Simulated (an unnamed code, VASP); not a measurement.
**Two plane-wave programs on LaNb2N2**

File INCAR:

```
SYSTEM = LaNb2N2
  ALGO = Normal
  EDIFF = 1E-6
  EDIFFG = -0.04
  ENCUT = 600
  GGA = PE
  IBRION = 2
  ISIF = 3
  ISMEAR = 0
  LASPH = .True.
  LCHARG = .False.
  LREAL = .False.
  LWAVE = .False.
  NELM = 80
  NSW = 90
  PREC = Accurate
  SIGMA = 0.1
```

Contents of KPOINTS:

```
k-points
0
Gamma
  6 6 4
  0 0 0
```

The input POSCAR:

```
LaNb2N2
1.0
    4.0210742300      0.0000000000      0.0000000000
   -2.0105371200      3.4823524300      0.0000000000
    0.0000000000      0.0000000000      6.6778667100
La Nb N
1 2 2
Direct
    0.0000000000      0.0000000000      0.0000000000
    0.3333333300      0.6666666700      0.6319038900
    0.6666666700      0.3333333300      0.3680961100
    0.3333333300      0.6666666700      0.2520079600
    0.6666666700      0.3333333300      0.7479920400
```

Input for the unnamed code:

```yaml
crystal:
  lattice:
    - [4.02107423, 0.0, 0.0]
    - [-2.01053712, 3.48235243, 0.0]
    - [0.0, 0.0, 6.67786671]
  atoms:
    - { symbol: La, position: [0.0, 0.0, 0.0] }
    - { symbol: Nb, position: [0.33333333, 0.66666667, 0.63190389] }
    - { symbol: Nb, position: [0.66666667, 0.33333333, 0.36809611] }
    - { symbol: "N", position: [0.33333333, 0.66666667, 0.25200796] }
    - { symbol: "N", position: [0.66666667, 0.33333333, 0.74799204] }
basis:
  ecutwfc: 420
kpoints:
  mp_grid: { grid: [6, 6, 4] }
hamiltonian:
  xc: pbe
scf:
  occupations: { method: gaussian, width: 0.1 }
  lower_state_search: "off"
output:
  forces: true
  stress: true
  eigenvalues: true
relax:
  adjacent_minimum: "off"
  f_tol: 0.04
  max_steps: 70
  cell: { stress_tol: 0.4 }
```

Change from the starting cell: species swapped into the SrCd2Sb2 type (P-3m1, No. 164).

Alike in both runs: task relaxation of cell and atoms; functional PBE; k mesh 6 × 6 × 4; occupations gaussian, width 0.1 eV; no spin polarisation.

```csv
,VASP,unnamed code
version,VASP 6.6.1,unnamed code
potentials or method,"VASP PAW PBE potentials, release 64 (La, Nb_sv, N), cutoff 600 eV","scalar-relativistic, plane waves, PAW"
valence electrons in the cell,47,47
```

|  | VASP | unnamed code | unnamed code less VASP |
| --- | --- | --- | --- |
| gap on the k mesh at the Fermi level, each at its own relaxed structure (eV) | none | none | - |
| relaxed volume (Å³/atom) | 15.26 | 15.32 | +0.053 |
| relaxed length of the cell vector where the two differ most in proportion (Å) | 6.748 | 6.775 | +0.0263 |

A gap of «none» marks a metal or a gap that the smearing closes.

Neither program's run includes spin-orbit coupling. Noted on VASP's run: the volume moved by over 15 %.

Run times:

|  | unnamed code | VASP |
| --- | --- | --- |
| wall time | 47 s | not given |
| run on | 1 thread | 1 core |
| processor | Intel Xeon at 2.7 GHz | Intel Xeon 6975P-C (Granite Rapids) |
| launch command | `dft run input.yaml --threads 1 --pin off --max-ram 2560MiB --backend cpu --events-out ev --progress --plain --runs-dir out` | `mpirun -np 1 vasp_std > vasp.out` |

Each time is that of a single run on a host shared with other jobs, which can slow it. The unnamed code's time covers its whole relaxation, of 7 steps. The unnamed code was a development build. These times show the scale of the cost.
